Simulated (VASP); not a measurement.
Wanted: the native input for a VASP 6.6.1 run.

```
Task                   : single point
Functional             : LDA
Potentials or basis    : VASP PAW LDA potentials, release 64 (Cs_sv, Pb_d, Cl)
Cutoff                 : 500 eV
k mesh                 : 2 × 2 × 2
Occupations            : gaussian, width 0.01 eV
Spin                   : no spin polarisation
Dipole correction      : no
Further INCAR settings : ALGO = Normal; EDIFF = 1e-06; NBANDS = 30
```

The structure of CsPbCl3 lies in POSCAR:

```
CsPbCl3
1.0
    5.6050000000      0.0000000000      0.0000000000
    0.0000000000      5.6050000000      0.0000000000
    0.0000000000      0.0000000000      5.6050000000
Cs Pb Cl
1 1 3
Direct
    0.0000000000      0.0000000000      0.0000000000
    0.5000000000      0.5000000000      0.5000000000
    0.5000000000      0.5000000000      0.0000000000
    0.0000000000      0.5000000000      0.5000000000
    0.5000000000      0.0000000000      0.5000000000
```

These files were run (other wordings do the same):

INCAR

```
SYSTEM = CsPbCl3
ALGO = Normal
EDIFF = 1E-6
ENCUT = 500
GGA_COMPAT = .False.
ISIF = 2
ISMEAR = 0
LASPH = .True.
LCHARG = .False.
LREAL = .False.
LWAVE = .False.
NBANDS = 30
NELM = 120
PREC = Accurate
SIGMA = 0.01
```

KPOINTS

```
k-points
0
Gamma
  2 2 2
  0 0 0
```

Potentials or basis: VASP PAW LDA potentials, release 64 (Cs_sv, Pb_d, Cl).

Run with:

```bash
$ cat potpaw_LDA.64/Cs_sv/POTCAR potpaw_LDA.64/Pb_d/POTCAR potpaw_LDA.64/Cl/POTCAR > POTCAR
$ mpirun -np 1 vasp_std > vasp.out
```

It gave:

```yaml
Pressure: 0.2 GPa
Band_gap_on_the_k_mesh: 1.63 eV
```

Caveat: the k points lie up to 0.56 Å⁻¹ apart; spin-orbit coupling is left out, which moves the levels of the heavy elements.

It took 22 s on 1 thread of Intel Xeon 8481C, on a shared host, peak memory 0.21 GiB.
